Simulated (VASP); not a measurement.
# Cl3SiBr in VASP: single point with PBE

Aim: the single point of Cl3SiBr with PBE.

All numbers are computed with VASP 6.6.1; they aren't measurements. Logs are shortened: lines on timing, memory, paths and dates and some standing lists are left out, and cuts for length are marked.

## Step 1: The cell of the first run

The cell holds a molecule in a box, 5 atoms: a = 12.000 Å, b = 13.000 Å, c = 13.000 Å, α = 90.00°, β = 90.00°, γ = 90.00°.

## Step 2: Single point, PBE (last atom moved by 0.05 Å along z)

INCAR

```
SYSTEM = SiBrCl3
ALGO = Normal
EDIFF = 1E-6
EFERMI = MIDGAP
ENCUT = 340
GGA = PE
GGA_COMPAT = .FALSE.
ISIF = 0
ISMEAR = 0
LASPH = .TRUE.
LCHARG = .FALSE.
LREAL = .FALSE.
LWAVE = .FALSE.
NELM = 120
PREC = Accurate
SIGMA = 0.03
```

KPOINTS

```
k-points
0
Gamma
  1 1 1
```

POSCAR

```
SiBrCl3
1.0
   12.0000000000      0.0000000000      0.0000000000
    0.0000000000     13.0000000000      0.0000000000
    0.0000000000      0.0000000000     13.0000000000
Cl Si Br
3 1 1
Direct
    0.4131416700      0.4504000000      0.6270153800
    0.6250916700      0.3780538500      0.4823384600
    0.3770750000      0.4125538500      0.3782153800
    0.4845000000      0.4638692300      0.4866461500
    0.5254166700      0.6251769200      0.4609000000
```

Potentials or basis: VASP PAW PBE potentials, release 64 (Cl, Si, Br).

Command:

```
> cat potpaw_PBE.64/Cl/POTCAR potpaw_PBE.64/Si/POTCAR potpaw_PBE.64/Br/POTCAR > POTCAR
> mpirun -np 1 vasp_gam > vasp.out
```

OUTCAR:

```text
SYSTEM = SiBrCl3
   EDIFF = 1E-6
   EFERMI = MIDGAP
   ENCUT = 340
   GGA = PE
   ISIF = 0
   ISMEAR = 0
   LASPH = .TRUE.
   LREAL = .FALSE.
   NELM = 120
   PREC = Accurate

 Found      1 irreducible k-points:

 Following reciprocal coordinates:
            Coordinates               Weight
  0.000000  0.000000  0.000000      1.000000
   k-points           NKPTS =      1   k-points in BZ     NKDIM =      1   number of bands    NBANDS=     20
   number of dos      NEDOS =    301   number of ions     NIONS =      5
   total plane-waves  NPLWV = 460800
   dimension x,y,z NGX =    72 NGY =   80 NGZ =   80
   dimension x,y,z NGXF=   144 NGYF=  160 NGZF=  160
   ions per type =               3   1   1
   NGX,Y,Z   is equivalent  to a cutoff of   9.97, 10.23, 10.23 a.u.
   NGXF,Y,Z  is equivalent  to a cutoff of  19.95, 20.46, 20.46 a.u.
 SYSTEM =  SiBrCl3
   PREC   = accura    normal or accurate (medium, high low for compatibility)
   ISTART =      0    job   : 0-new  1-cont  2-samecut
   ICHARG =      2    charge: 1-file 2-atom 10-const
   ISPIN  =      1    spin polarized calculation?
   LNONCOLLINEAR =      F non collinear calculations
   LSORBIT =      F    spin-orbit coupling
   LASPH  =      T    aspherical Exc in radial PAW
   ENCUT  =  340.0 eV  24.99 Ry    5.00 a.u.  18.04 19.55 19.55*2*pi/ulx,y,z
   NELM   =    120;   NELMIN=  2; NELMDL= -5     # of ELM steps
   EDIFF  = 0.1E-05   stopping-criterion for ELM
   LREAL  =      F    real-space projection
   EDIFFG = 0.1E-04   stopping-criterion for IOM
   NSW    =      0    number of steps for IOM
   IBRION =     -1    ionic relax: 0-MD 1-quasi-New 2-CG
   NFREE  =      0    steps in history (QN), initial steepest desc. (CG)
   ISIF   =      0    stress and relaxation
   ISYM   =      2    0-nonsym 1-usesym 2-fastsym
   POTIM  = 0.5000    time-step for ionic-motion
   TEBEG  =    0.0;   TEEND  =   0.0 temperature during run

   SCALEE = 1.0000    scale energy and forces
   PSTRESS=    0.0 pullay stress
   NELECT =      32.0000    total number of electrons
   NUPDOWN=      -1.0000    fix difference up-down
   EMIN   =  10.00;   EMAX   =-10.00  energy-range for DOS
   EFERMI =   0.00;   METHOD = MIDGAP
   ISMEAR =     0;   SIGMA  =   0.03  broadening in eV -4-tet -1-fermi 0-gaus
   EFERMI_NEDOS =   21; number of points for ismear=-14 and -15
   IALGO  =     38    algorithm
   IMIX   =      4    mixing-type and parameters
     AMIX     =   0.40;   BMIX     =  1.00
     AMIX_MAG =   1.60;   BMIX_MAG =  1.00
  volume/ion in A,a.u.               =     405.60      2737.12
  Fermi-wavevector in a.u.,A,eV,Ry     =   0.410616  0.775951  2.294013  0.168605
  Thomas-Fermi vector in A             =   1.366380
   LORBIT       =      0    0 simple, 1 ext, 2 COOP (PROOUT), +10 PAW based schemes
   GGA     = PE    functional components
   LHFCALC =     F    Hartree Fock is set to
   AEXX    =    0.0000 exact exchange contribution
   IVDW    =     0    specifies the selected vdW correction
   LEPSILON=     F    determine dielectric tensor
   LRPA    =     F    only Hartree local field effects (RPA)

   CSHIFT  =0.1000    complex shift for real part using Kramers Kronig

   OMEGAMAX=  -1.0    maximum frequency
 non-spin polarized calculation
 Gauss-broadening in eV      SIGMA  =   0.03
  energy-cutoff  :      340.00
  volume of cell :     2028.00
 maximum number of plane-waves:     14431
   NGX = 37   NGY = 39   NGZ = 39

 number of electron      32.0000007 magnetization

 Free energy of the ion-electron system (eV)
  ---------------------------------------------------
  ext. energy  EPLUGINS =         0.00000000
  ---------------------------------------------------
  free energy    TOTEN  =       -18.25922997 eV

  energy without entropy =      -18.25922997  energy(sigma->0) =      -18.25922997

 E-fermi :  -4.3939     XC(G=0):  -0.9707

 val. band max:       -7.2311894134   @ k =   0.0000   0.0000   0.0000
 cond. band min:      -1.5566880416   @ k =   0.0000   0.0000   0.0000
 fundamental gap:      5.6745013718
 Fermi energy:        -4.3939387275

 k-point     1 :       0.0000    0.0000    0.0000
  band No.  band energies     occupation
      1     -21.7845      2.00000
      2     -20.7360      2.00000
      3     -20.7139      2.00000
      4     -20.1721      2.00000
      5     -13.2492      2.00000
      6     -10.5702      2.00000
[... 12 lines left out ...]
     19      -0.1831      0.00000
     20      -0.1347      0.00000

------------------------ aborting loop because EDIFF is reached ----------------------------------------

 VOLUME and BASIS-vectors are now :
 -----------------------------------------------------------------------------
  energy-cutoff  :      340.00
  volume of cell :     2028.00
      direct lattice vectors                 reciprocal lattice vectors
    12.000000000  0.000000000  0.000000000     0.083333333  0.000000000  0.000000000
     0.000000000 13.000000000  0.000000000     0.000000000  0.076923077  0.000000000
     0.000000000  0.000000000 13.000000000     0.000000000  0.000000000  0.076923077

 POSITION                                       TOTAL-FORCE (eV/Angst)
 -----------------------------------------------------------------------------------
      4.95770      5.85520      8.15120        -0.149955     -0.075418      0.287849
      7.50110      4.91470      6.27040         0.245059     -0.170824     -0.023184
      4.52490      5.36320      4.91680        -0.170419     -0.071817     -0.211034
      5.81400      6.03030      6.32640        -0.019165     -0.084819      0.078424
      6.30500      8.12730      5.99170         0.094481      0.402877     -0.132056
 -----------------------------------------------------------------------------------
    total drift:                                0.000475     -0.000059     -0.000031

  FREE ENERGIE OF THE ION-ELECTRON SYSTEM (eV)
  ---------------------------------------------------
  free  energy   TOTEN  =       -18.2592299705 eV

  energy  without entropy=      -18.2592299705  energy(sigma->0) =      -18.25922997
```

Wall time 98 s (1 thread of Intel Xeon Platinum 8175M at 2.50GHz (Skylake/Cascade Lake), shared host); peak memory 0.86 GiB.

What came out:

| Quantity | Value |
| --- | --- |
| Free energy | -18.2592 eV |
| Largest force | 0.434 eV/Å |
| Gap between the frontier levels | 5.67 eV |

Forces on the atoms (eV/Å):
```
Cl  -0.150 -0.075  0.288
Cl   0.245 -0.171 -0.023
Cl  -0.170 -0.072 -0.211
Si  -0.019 -0.085  0.078
Br   0.094  0.403 -0.132
```

Levels at points of the mesh, in eV from the valence-band top:
| k point | band 12 | band 13 | band 14 | band 15 | band 16 | band 17 | band 18 | band 19 | band 20 |
| --- | --- | --- | --- | --- | --- | --- | --- | --- | --- |
| (0.00, 0.00, 0.00) | -0.99 | -0.98 | -0.41 | -0.02 | 0.00 | 5.67 | 6.98 | 7.05 | 7.10 |

Caveat: the cell differs from its parent crystal (last atom moved by 0.05 Å along z).
